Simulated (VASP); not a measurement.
Runs of VASP 6.6.1 on Sn. The structure is that of space group Im-3m (No. 229), or close to it. The cells are those of the table. 

| cell | gap on the mesh (eV) | pressure (GPa) |
| --- | --- | --- |
| a = 3.266 Å, angles 110.3, 110.3, 107.8°, 1 atom | none | 0.4 |
| a = 3.282 Å, angles 108.3, 108.3, 111.9°, 1 atom | none | -0.4 |
| a = 3.364 Å, angles 109.1, 109.1, 110.3°, 1 atom | none | -3.5 |
| a = 3.265 Å, angles 109.1, 109.1, 110.3°, 1 atom | none | 0.4 |
| a = 3.282 Å, angles 110.7, 110.7, 107.0°, 1 atom | none | (a) |

Alike in all rows: task single point; level r2SCAN; potentials or basis VASP PAW PBE potentials, release 64 (Sn_d); no spin polarisation; k mesh 18 × 18 × 18; cutoff (eV) 520; smearing gaussian 0.15 eV.

Fill in the values left out.

(a) -0.3.

Caveats: the PAW data sets were made with another functional, which shifts forces and pressure a little; spin-orbit coupling is left out, which moves the levels of the heavy elements; the cell stands under tension (at least some runs).

A k mesh can miss the band edges, and the runs leave out spin-orbit coupling on Sn.

A gap of «none» marks levels without a gap at the run's occupations.

Timing: 5 timed runs behind this (r2SCAN single point) took 5.1 to 8.9 min of wall time each (median 6 min), on one MPI rank of Intel Xeon Platinum 8375C (Ice Lake) or virtual AMD Turin. Launch command: `mpirun -np 1 vasp_std > vasp.out`. The hosts were shared with other jobs, which can slow a run.
